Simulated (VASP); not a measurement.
# BaTiO3 (R3m) in VASP: notebook

The runs below take BaTiO3 through single point, with r2SCAN.

Program: VASP 6.6.1. These are calculated values, not measurements. Logs are shortened: lines on timing, memory, paths and dates and some standing lists are left out, and cuts for length are marked.

## 1. The cell of the first run

Symmetry: R3m, No. 160, trigonal system. The conventional cell has a = 5.648 Å, b = 5.648 Å, c = 6.918 Å, α = 90.00°, β = 90.00°, γ = 120.00°. Within 3.7 Å of Ba (site symmetry 3m) lie 12 O at 2.82 Å and 7 Ti at 3.01 to 3.63 Å. Ti (site symmetry 3m) has 6 O at 1.78 to 2.29 Å within 2.4 Å. O (site symmetry m) has 2 Ti at 1.78 to 2.29 Å within 2.4 Å.

## 2. Single point, r2SCAN (atom 2 (Ti) moved -0.450 Å along Cartesian [1 1 1])

Contents of POSCAR:

```
BaTiO3
1.0
    3.9939696187      0.0000000000      0.0000000000
    0.0000000000      3.9939696187      0.0000000000
    0.0000000000      0.0000000000      3.9941038410
Ba Ti O
1 1 3
Direct
    0.0000000000      0.0000000000      0.0000000000
    0.4349500257      0.4349500257      0.4349522117
    0.5000000000      0.5000000000      0.0000000000
    0.5000000000      0.0000000000      0.5000000000
    0.0000000000      0.5000000000      0.5000000000
```

Contents of INCAR.step1:

```
PREC     = Accurate       # precision mode
ENCUT    = 520            # plane-wave cutoff, eV
ISMEAR   = 0              # smearing method
SIGMA    = 0.05           # smearing width, eV
LREAL    = F              # projectors in reciprocal space
LASPH    = T              # aspherical terms in the spheres
NELM     = 60             # most SCF steps
NBANDS   = 28             # bands
GGA      = PE             # functional
ALGO     = Normal         # electronic algorithm
EDIFF    = 1E-4           # SCF threshold, eV
LWAVE    = T              # write WAVECAR
LCHARG   = F              # write CHGCAR
```

Contents of INCAR.step2:

```
PREC     = Accurate       # precision mode
ENCUT    = 520            # plane-wave cutoff, eV
EDIFF    = 1E-6           # SCF threshold, eV
ISMEAR   = 0              # smearing method
SIGMA    = 0.05           # smearing width, eV
LREAL    = F              # projectors in reciprocal space
LASPH    = T              # aspherical terms in the spheres
NELM     = 60             # most SCF steps
ALGO     = Normal         # electronic algorithm
ISIF     = 2              # what is computed and relaxed
LWAVE    = F              # write WAVECAR
LCHARG   = F              # write CHGCAR
METAGGA  = R2SCAN         # meta-GGA
LMIXTAU  = T            
NBANDS   = 28             # bands
ISTART   = 1
```

Contents of KPOINTS:

```
regular mesh
0
Gamma
  8 8 8
```

Potentials or basis: VASP PAW PBE potentials, release 64 (Ba_sv, Ti_sv, O).

Command:

```bash
cat potpaw_PBE.64/Ba_sv/POTCAR potpaw_PBE.64/Ti_sv/POTCAR potpaw_PBE.64/O/POTCAR > POTCAR
cp INCAR.step1 INCAR
mpirun -np 1 vasp_std > vasp.out
cp INCAR.step2 INCAR
mpirun -np 1 vasp_std > vasp.out
```

OUTCAR:

```text
PREC = Accurate
   ENCUT = 520
   EDIFF = 1E-6
   ISMEAR = 0
   LREAL = F
   LASPH = T
   NELM = 60
   ISIF = 2
   METAGGA = R2SCAN
   ISTART = 1

 ion  position               nearest neighbor table
   1  0.000  0.000  0.000-   3 2.82   3 2.82   3 2.82   3 2.82   5 2.82   4 2.82   5 2.82   5 2.82
                             5 2.82   4 2.82   4 2.82   4 2.82   2 3.01   2 3.34   2 3.34   2 3.34
   2  0.435  0.435  0.435-   4 1.78   5 1.78   3 1.78   4 2.29   5 2.29   3 2.29   1 3.01   1 3.34
                             1 3.34   1 3.34   1 3.63   1 3.63   1 3.63
   3  0.500  0.500  0.000-   2 1.78   2 2.29   1 2.82   1 2.82   1 2.82   1 2.82
   4  0.500  0.000  0.500-   2 1.78   2 2.29   1 2.82   1 2.82   1 2.82   1 2.82
   5  0.000  0.500  0.500-   2 1.78   2 2.29   1 2.82   1 2.82   1 2.82   1 2.82

  LATTYP: Found a simple tetragonal cell.
 ALAT       =     3.9939696187
 C/A-ratio  =     1.0000336062

  Lattice vectors:

 A1 = (   3.9939696187,   0.0000000000,   0.0000000000)
 A2 = (   0.0000000000,   3.9939696187,   0.0000000000)
 A3 = (   0.0000000000,   0.0000000000,   3.9941038410)

Analysis of symmetry for initial positions (statically):
=====================================================================
 Subroutine PRICEL returns:
 Original cell was already a primitive cell.

 Routine SETGRP: Setting up the symmetry group for a
 simple tetragonal supercell.

 Subroutine GETGRP returns: Found  2 space group operations
 (whereof  2 operations were pure point group operations)
 out of a pool of 16 trial point group operations.

The static configuration has the point symmetry C_1h.

Analysis of symmetry for dynamics (positions and initial velocities):
=====================================================================
 Subroutine PRICEL returns:
 Original cell was already a primitive cell.

 Routine SETGRP: Setting up the symmetry group for a
 simple tetragonal supercell.

 Subroutine GETGRP returns: Found  2 space group operations
 (whereof  2 operations were pure point group operations)
 out of a pool of 16 trial point group operations.

The dynamic configuration has the point symmetry C_1h.

 Subroutine INISYM returns: Found  2 space group operations
 (whereof  2 operations are pure point group operations),
 and found     1 'primitive' translations

[... 95 lines left out ...]
   LNONCOLLINEAR =      F non collinear calculations
   LSORBIT =      F    spin-orbit coupling
   LASPH  =      T    aspherical Exc in radial PAW
   ENCUT  =  520.0 eV  38.22 Ry    6.18 a.u.   7.43  7.43  7.43*2*pi/ulx,y,z
   NELM   =     60;   NELMIN=  2; NELMDL=  0     # of ELM steps
   EDIFF  = 0.1E-05   stopping-criterion for ELM
   LREAL  =      F    real-space projection
   EDIFFG = 0.1E-04   stopping-criterion for IOM
   NSW    =      0    number of steps for IOM
   IBRION =     -1    ionic relax: 0-MD 1-quasi-New 2-CG
   NFREE  =      0    steps in history (QN), initial steepest desc. (CG)
   ISIF   =      2    stress and relaxation
   ISYM   =      2    0-nonsym 1-usesym 2-fastsym
   POTIM  = 0.5000    time-step for ionic-motion
   TEBEG  =    0.0;   TEEND  =   0.0 temperature during run
   PSTRESS=    0.0 pullay stress
   NELECT =      40.0000    total number of electrons
   NUPDOWN=      -1.0000    fix difference up-down
   EMIN   =  10.00;   EMAX   =-10.00  energy-range for DOS
   EFERMI =   0.00;   METHOD = LEGACY
   ISMEAR =     0;   SIGMA  =   0.05  broadening in eV -4-tet -1-fermi 0-gaus
   EFERMI_NEDOS =   21; number of points for ismear=-14 and -15
   IALGO  =     38    algorithm
   IMIX   =      4    mixing-type and parameters
     AMIX     =   0.40;   BMIX     =  1.00
     AMIX_MAG =   1.60;   BMIX_MAG =  1.00
  volume/ion in A,a.u.               =      12.74        85.99
  Fermi-wavevector in a.u.,A,eV,Ry     =   1.401797  2.649013 26.735932  1.965036
  Thomas-Fermi vector in A             =   2.524623
   LORBIT       =      0    0 simple, 1 ext, 2 COOP (PROOUT), +10 PAW based schemes
   METAGGA = R2SCAN    functional components
   LHFCALC =     F    Hartree Fock is set to
   AEXX    =    0.0000 exact exchange contribution
   IVDW    =     0    specifies the selected vdW correction
   LEPSILON=     F    determine dielectric tensor
   LRPA    =     F    only Hartree local field effects (RPA)
 non-spin polarized calculation
 Gauss-broadening in eV      SIGMA  =   0.05
  energy-cutoff  :      520.00
  volume of cell :       63.71
 maximum number of plane-waves:      1747
 NGX is ok and might be reduce to    30

 number of electron      39.9999976 magnetization

 Free energy of the ion-electron system (eV)
  ---------------------------------------------------
  ext. energy  EPLUGINS =         0.00000000
  ---------------------------------------------------
  free energy    TOTEN  =       -73.55842294 eV

  energy without entropy =      -73.55842294  energy(sigma->0) =      -73.55842294

 E-fermi :   3.6787     XC(G=0): -11.9016

 val. band max:        3.3865166303   @ k =   0.5000   0.5000   0.5000
 cond. band min:       7.3426859195   @ k =  -0.1250  -0.1250   0.2500
 fundamental gap:      3.9561692893
 Fermi energy:         3.6787208679

 k-point     1 :       0.0000    0.0000    0.0000
  band No.  band energies     occupation
      1     -54.3662      2.00000
      2     -29.7090      2.00000
      3     -29.7090      2.00000
      4     -29.6601      2.00000
      5     -22.1213      2.00000
      6     -14.2784      2.00000
[... 733 lines left out ...]
     27      10.0792      0.00000
     28      12.3391      0.00000

 [... further k-points ...]
[... 5 lines left out ...]
  --------------------------------------------------------------------------------------
  -------------------------------------------------------------------------------------
  Total        5.3401566      5.3401566      5.3369147      0.4478460      0.4482043      0.4482239
  in kB      134.2875380    134.2875380    134.2060142     11.2618664     11.2708765     11.2713694
  external PRESSURE =     134.2603634 kB  Pullay stress =       0.0000000 kB

 VOLUME and BASIS-vectors are now :
 -----------------------------------------------------------------------------
  energy-cutoff  :      520.00
  volume of cell :       63.71
      direct lattice vectors                 reciprocal lattice vectors
     3.993969619  0.000000000  0.000000000     0.250377468  0.000000000  0.000000000
     0.000000000  3.993969619  0.000000000     0.000000000  0.250377468  0.000000000
     0.000000000  0.000000000  3.994103841     0.000000000  0.000000000  0.250369054

 POSITION                                       TOTAL-FORCE (eV/Angst)
 -----------------------------------------------------------------------------------
      0.00000      0.00000      0.00000        -1.116738     -1.116738     -1.116819
      1.73718      1.73718      1.73724         2.747485      2.747485      2.746157
      1.99698      1.99698      0.00000        -0.277727     -0.277727     -1.074238
      1.99698      0.00000      1.99705        -0.277536     -1.075484     -0.277550
      0.00000      1.99698      1.99705        -1.075484     -0.277536     -0.277550
 -----------------------------------------------------------------------------------
    total drift:                               -0.004014     -0.004014     -0.004017

  FREE ENERGIE OF THE ION-ELECTRON SYSTEM (eV)
  ---------------------------------------------------
  free  energy   TOTEN  =       -73.5584229420 eV

  energy  without entropy=      -73.5584229420  energy(sigma->0) =      -73.55842294
```

OUTCAR.step1:

```text
PREC = Accurate
   ENCUT = 520
   ISMEAR = 0
   LREAL = F
[... 980 lines left out ...]
      1.73718      1.73718      1.73724         2.623472      2.623472      2.622152
      1.99698      1.99698      0.00000        -0.222745     -0.222745     -1.118258
      1.99698      0.00000      1.99705        -0.222554     -1.119474     -0.222565
      0.00000      1.99698      1.99705        -1.119474     -0.222554     -0.222565
 -----------------------------------------------------------------------------------
    total drift:                               -0.001657     -0.001657     -0.001646

  FREE ENERGIE OF THE ION-ELECTRON SYSTEM (eV)
  ---------------------------------------------------
  free  energy   TOTEN  =       -39.3329202223 eV

  energy  without entropy=      -39.3329202223  energy(sigma->0) =      -39.33292022
```

Run time: 7.6 min. Hardware: 1 thread of Intel Xeon 6975P-C (Granite Rapids), shared host; peak memory 0.37 GiB.

Results:

```
Free energy            : -73.5584 eV
Pressure               : 13.4 GPa
Largest force          : 4.758 eV/Å
Band gap on the k mesh : 3.96 eV (least direct gap 4.33 eV)
```

Forces in eV/Å, atoms in the order of the input:
```
Ba  -1.117 -1.117 -1.117
Ti   2.747  2.747  2.746
O   -0.278 -0.278 -1.074
O   -0.278 -1.075 -0.278
O   -1.075 -0.278 -0.278
```

Stress tensor (GPa, compression positive):
```
13.43  1.13  1.13
 1.13 13.43  1.13
 1.13  1.13 13.42
```

Caveat: the cell differs from its parent crystal (atom 2 (Ti) moved -0.450 Å along Cartesian [1 1 1]); the cell stands under pressure; the PAW data sets were made with another functional, which shifts forces and pressure a little; spin-orbit coupling is left out, which moves the levels of the heavy elements. A k mesh can miss the band edges.

## 3. Single point, r2SCAN (atom 2 (Ti) moved +0.300 Å along Cartesian [1 1 1])

POSCAR, as its differences from that of step 2:

```diff
@@ -9,3 +9,3 @@
     0.0000000000      0.0000000000      0.0000000000
-    0.4349500257      0.4349500257      0.4349522117
+    0.5433666495      0.5433666495      0.5433651922
     0.5000000000      0.5000000000      0.0000000000
```

Contents of INCAR.step1:

```
SYSTEM = BaTiO3
PREC = Accurate
ENCUT = 520
ISMEAR = 0
SIGMA = 0.05
LREAL = .False.
LASPH = .True.
NELM = 60
NBANDS = 28
GGA = PE
ALGO = Normal
EDIFF = 1E-4
LWAVE = .True.
LCHARG = .False.
```

Contents of INCAR.step2:

```
SYSTEM = BaTiO3
PREC = Accurate
ENCUT = 520
EDIFF = 1E-6
ISMEAR = 0
SIGMA = 0.05
LREAL = .False.
LASPH = .True.
NELM = 60
ALGO = Normal
ISIF = 2
LWAVE = .False.
LCHARG = .False.
METAGGA = R2SCAN
LMIXTAU = .True.
NBANDS = 28
ISTART = 1
```

Contents of KPOINTS:

```
regular mesh
0
Gamma
  8 8 8
  0 0 0
```

Potentials or basis: VASP PAW PBE potentials, release 64 (Ba_sv, Ti_sv, O).

Command:

```bash
cat potpaw_PBE.64/Ba_sv/POTCAR potpaw_PBE.64/Ti_sv/POTCAR potpaw_PBE.64/O/POTCAR > POTCAR
cp INCAR.step1 INCAR
mpirun -np 1 vasp_std > vasp.out
cp INCAR.step2 INCAR
mpirun -np 1 vasp_std > vasp.out
```

OUTCAR:

```text
SYSTEM = BaTiO3
   PREC = Accurate
   ENCUT = 520
   EDIFF = 1E-6
   ISMEAR = 0
   LREAL = .False.
   LASPH = .True.
   NELM = 60
   ISIF = 2
   METAGGA = R2SCAN
   ISTART = 1

 ion  position               nearest neighbor table
   1  0.000  0.000  0.000-   3 2.82   3 2.82   3 2.82   3 2.82   5 2.82   4 2.82   5 2.82   5 2.82
                             5 2.82   4 2.82   4 2.82   4 2.82   2 3.16   2 3.37   2 3.37   2 3.37
   2  0.543  0.543  0.543-   4 1.84   5 1.84   3 1.84   4 2.18   5 2.18   3 2.18   1 3.16   1 3.37
                             1 3.37   1 3.37   1 3.57   1 3.57   1 3.57   1 3.76
   3  0.500  0.500  0.000-   2 1.84   2 2.18   1 2.82   1 2.82   1 2.82   1 2.82
   4  0.500  0.000  0.500-   2 1.84   2 2.18   1 2.82   1 2.82   1 2.82   1 2.82
   5  0.000  0.500  0.500-   2 1.84   2 2.18   1 2.82   1 2.82   1 2.82   1 2.82

  LATTYP: Found a simple tetragonal cell.
 ALAT       =     3.9939696187
 C/A-ratio  =     1.0000336062

  Lattice vectors:

 A1 = (   3.9939696187,   0.0000000000,   0.0000000000)
 A2 = (   0.0000000000,   3.9939696187,   0.0000000000)
 A3 = (   0.0000000000,   0.0000000000,   3.9941038410)
[... 176 lines left out ...]
  ext. energy  EPLUGINS =         0.00000000
  ---------------------------------------------------
  free energy    TOTEN  =       -74.05611524 eV

  energy without entropy =      -74.05611524  energy(sigma->0) =      -74.05611524

 E-fermi :   3.7333     XC(G=0): -11.9290

 val. band max:        3.4784847772   @ k =   0.5000   0.5000   0.5000
 cond. band min:       6.7326875380   @ k =   0.1250   0.0000   0.0000
 fundamental gap:      3.2542027609
 Fermi energy:         3.7333218508

 k-point     1 :       0.0000    0.0000    0.0000
  band No.  band energies     occupation
      1     -54.7775      2.00000
      2     -30.0173      2.00000
      3     -30.0173      2.00000
      4     -30.0127      2.00000
      5     -21.9890      2.00000
      6     -14.2872      2.00000
[... 733 lines left out ...]
     27       9.6918      0.00000
     28      12.4265      0.00000

 [... further k-points ...]
[... 5 lines left out ...]
  --------------------------------------------------------------------------------------
  -------------------------------------------------------------------------------------
  Total        2.8679393      2.8679393      2.8649724      0.4513683      0.4515158      0.4515228
  in kB       72.1193272     72.1193272     72.0447195     11.3504431     11.3541505     11.3543274
  external PRESSURE =      72.0944580 kB  Pullay stress =       0.0000000 kB

 VOLUME and BASIS-vectors are now :
 -----------------------------------------------------------------------------
  energy-cutoff  :      520.00
  volume of cell :       63.71
      direct lattice vectors                 reciprocal lattice vectors
     3.993969619  0.000000000  0.000000000     0.250377468  0.000000000  0.000000000
     0.000000000  3.993969619  0.000000000     0.000000000  0.250377468  0.000000000
     0.000000000  0.000000000  3.994103841     0.000000000  0.000000000  0.250369054

 POSITION                                       TOTAL-FORCE (eV/Angst)
 -----------------------------------------------------------------------------------
      0.00000      0.00000      0.00000         0.700764      0.700764      0.700821
      2.17019      2.17019      2.17026        -1.152096     -1.152096     -1.151393
      1.99698      1.99698      0.00000         0.210284      0.210284      0.030167
      1.99698      0.00000      1.99705         0.210170      0.030879      0.210203
      0.00000      1.99698      1.99705         0.030879      0.210170      0.210203
 -----------------------------------------------------------------------------------
    total drift:                                0.000974      0.000974      0.000974

  FREE ENERGIE OF THE ION-ELECTRON SYSTEM (eV)
  ---------------------------------------------------
  free  energy   TOTEN  =       -74.0561152440 eV

  energy  without entropy=      -74.0561152440  energy(sigma->0) =      -74.05611524
```

OUTCAR.step1:

```text
SYSTEM = BaTiO3
   PREC = Accurate
   ENCUT = 520
   ISMEAR = 0
   LREAL = .False.
   LASPH = .True.
[... 980 lines left out ...]
      1.99698      1.99698      0.00000         0.167985      0.167985      0.075156
      1.99698      0.00000      1.99705         0.167884      0.075818      0.167890
      0.00000      1.99698      1.99705         0.075818      0.167884      0.167890
 -----------------------------------------------------------------------------------
    total drift:                               -0.001450     -0.001450     -0.001352

  FREE ENERGIE OF THE ION-ELECTRON SYSTEM (eV)
  ---------------------------------------------------
  free  energy   TOTEN  =       -39.8034431258 eV

  energy  without entropy=      -39.8034431258  energy(sigma->0) =      -39.80344313
```

It took 6.9 min on 1 thread of Intel Xeon 6975P-C (Granite Rapids), shared host; peak memory 0.37 GiB.

What came out:

| Quantity | Value |
| --- | --- |
| Free energy | -74.0561 eV |
| Pressure | 7.2 GPa |
| Largest force | 1.995 eV/Å |
| Band gap on the k mesh | 3.25 eV (least direct gap 3.77 eV) |

Forces in eV/Å, atoms in the order of the input:
```
Ba   0.701  0.701  0.701
Ti  -1.152 -1.152 -1.151
O    0.210  0.210  0.030
O    0.210  0.031  0.210
O    0.031  0.210  0.210
```

Caveat: the cell differs from its parent crystal (atom 2 (Ti) moved +0.300 Å along Cartesian [1 1 1]); the cell stands under pressure; the PAW data sets were made with another functional, which shifts forces and pressure a little; spin-orbit coupling is left out, which moves the levels of the heavy elements.
